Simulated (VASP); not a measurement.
A run of VASP 6.6.1:

Contents of INCAR:

```
PREC = Accurate
ENCUT = 400
EDIFF = 1E-6
ISMEAR = 0
SIGMA = 0.05
LREAL = False
LASPH = True
NELM = 200
ALGO = Normal
ISIF = 2
LWAVE = False
LCHARG = False
ISPIN = 2
MAGMOM = 0 0 0 0 0 0 0 0 0 0 0 0 0 0 0 0 0 0 0 0.22 0 0 0 0 0 0 0
LORBIT = 11
NBANDS = 70
GGA_COMPAT = False
NELMDL = -8
```

File KPOINTS:

```
regular mesh
0
Gamma
  2 2 1
```

Contents of POSCAR:

```
AlSi16H7Cl3
1.0
    7.6791800000      0.0000000000      0.0000000000
    3.8395900000      6.6503650000      0.0000000000
    0.0000000000      0.0000000000     17.8687650000
H Si Al Cl
7 16 1 3
Direct
    0.1666666792      0.1666666416      0.0559635767
    0.6666666792      0.1666666416      0.0559635767
    0.1666666416      0.6666667168      0.0559635767
    0.6666666416      0.6666667168      0.0559635767
    0.4994509628     -0.0035328888      0.4388002752
    0.0110740445      0.4958897745      0.4387135876
    0.4802564934      0.5206318751      0.4293034801
    0.1666666792      0.1666666416      0.1399088857
    0.6666666792      0.1666666416      0.1399088857
    0.1666666416      0.6666667168      0.1399088857
    0.6666666416      0.6666667168      0.1399088857
   -0.1664907994      0.3338691936      0.1807271515
    0.3339764724      0.3325710694      0.1804786173
   -0.1667695919      0.8330141278      0.1810477669
    0.3344804724      0.8328897737      0.1797907690
   -0.1532299404      0.3277144939      0.3110802006
    0.3366181049      0.3261829990      0.3107690990
   -0.1617964144      0.8303461539      0.3111896094
    0.3383970368      0.8345402094      0.3095188168
    0.0070297923     -0.0054024102      0.3473062632
    0.5072762857     -0.0046517748      0.3548077329
    0.0068259843      0.4992754533      0.3547435427
    0.5071048428      0.4948686275      0.3430380891
    0.6035513029      0.3848853409      0.5113093154
    0.8358699871      0.0852192323      0.4911988601
    0.7044999674      0.5808088729      0.5427375647
    0.3458433451      0.3935317836      0.5532294481
```

Potentials or basis: VASP PAW LDA potentials, release 64 (H, Si, Al, Cl).

Run with:

```bash
$ cat potpaw_LDA.64/H/POTCAR potpaw_LDA.64/Si/POTCAR potpaw_LDA.64/Al/POTCAR potpaw_LDA.64/Cl/POTCAR > POTCAR
$ mpirun -np 1 vasp_std > vasp.out
```

Hardware: 1 thread of Intel(R) Xeon(R) Platinum 8259CL CPU @ 2.50GHz (Skylake/Cascade Lake) (shared host).

Problem. How long does it take, and how much memory?

Solution. Wall time 32 min on 1 thread of Intel(R) Xeon(R) Platinum 8259CL CPU @ 2.50GHz (Skylake/Cascade Lake), with other jobs on the host, peak memory 0.68 GiB. Counts: scf iterations 29, k points 4.
